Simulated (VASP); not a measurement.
# ZrInSe3: single point with PBE

ZrInSe3:

```
Zr In Se
1.0
     2.68574   -4.10883    0.00000
     2.68574    4.10883    0.00000
     0.00000    0.00000    6.14861
Zr In Se
1 1 3
Direct
  0.00000 0.00000 0.50000
  0.00000 0.00000 0.00000
  0.34392 0.65608 0.00000
  0.65608 0.34392 0.00000
  0.50000 0.50000 0.50000
```

The cell was generated, and may not be a known phase.

| Item | Value |
| --- | --- |
| Program | VASP 6.6.1 |
| Task | single point |
| Functional | PBE |
| Potentials or basis | VASP PAW PBE potentials, release 64 (Zr_sv, In_d, Se) |
| Cutoff | 500 eV |
| k mesh | 3 × 3 × 2 |
| Occupations | gaussian, width 0.15 eV |
| Spin | no spin polarisation |

```
Pressure               : -0.2 GPa
Largest force          : 0.026 eV/Å
Band gap on the k mesh : zero (an odd number of electrons rules out a gap without spin polarisation)
```

Forces on the atoms (eV/Å):
```
Zr   0.000  0.000  0.000
In   0.000  0.000  0.000
Se   0.000 -0.026  0.000
Se   0.000  0.026  0.000
Se   0.000  0.000  0.000
```

Stress tensor (GPa, compression positive):
```
-0.67  0.00  0.00
 0.00  0.40  0.00
 0.00  0.00 -0.31
```

Levels at points of the mesh, in eV from the Fermi level:
| k point | band 18 | band 19 | band 20 | band 21 | band 22 | band 23 | band 24 | band 25 | band 26 | band 27 |
| --- | --- | --- | --- | --- | --- | --- | --- | --- | --- | --- |
| (0.00, 0.00, 0.00) | -1.92 | -1.89 | -1.34 | -0.45 | -0.35 | -0.18 | 0.00 | 0.17 | 0.54 | 1.77 |
| (0.00, 0.00, 0.50) | -2.58 | -2.37 | -1.68 | -1.54 | -0.49 | -0.34 | 0.00 | 0.49 | 0.59 | 1.03 |

Run time: 36 s on 1 thread of Intel Xeon 8481C, with other jobs on the host, peak memory 0.25 GiB.

Caveat: the k points lie up to 0.51 Å⁻¹ apart, too coarse for converged energies and pressures of a metal; spin-orbit coupling is left out, which moves the levels of the heavy elements; an odd number of electrons without spin polarisation forces a metal; a magnetic or distorted state may lie lower.
